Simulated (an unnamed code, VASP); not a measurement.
## Two plane-wave programs on Cd

```
Cd
1.0
     4.90443    0.00000    0.00000
    -2.45221    4.24736    0.00000
     0.00000    0.00000   11.45393
Cd
8
Cartesian
  0.0000 0.0000 1.4851
  0.0000 0.0000 7.2121
  0.0000 0.0000 4.2418
  0.0000 0.0000 9.9688
  0.0000 2.8316 0.3469
  2.4522 1.4158 6.0739
  0.0000 2.8316 5.3800
  2.4522 1.4158 11.1070
```

Alike in both runs: functional PBE; k mesh 9 × 9 × 4; occupations gaussian, width 0.1 eV; no spin polarisation.

The unnamed code relaxed the structure, and its values are those at the end. VASP's run is a single point on that final structure, the one shown.

|  | VASP | unnamed code |
| --- | --- | --- |
| version | VASP 6.6.1 | unnamed code |
| potentials or method | VASP PAW PBE potentials, release 64 (Cd) | scalar-relativistic, plane waves, PAW |
| plane-wave cutoff (eV) | 520 | 420 |
| valence electrons in the cell | 96 | 160 |

VASP gave:

```
gap on the k mesh at the Fermi level (eV) : none
pressure (GPa)                            : 0.2
```

Question: Estimate the unnamed code's values.

Answer: gap on the k mesh at the Fermi level (eV): none; pressure (GPa): 0.0.

A gap of «none» marks a metal or a gap that the smearing closes. VASP's potentials hold 96 valence electrons a cell and the unnamed code's 160, so a difference there can come from the potentials and not from the codes.
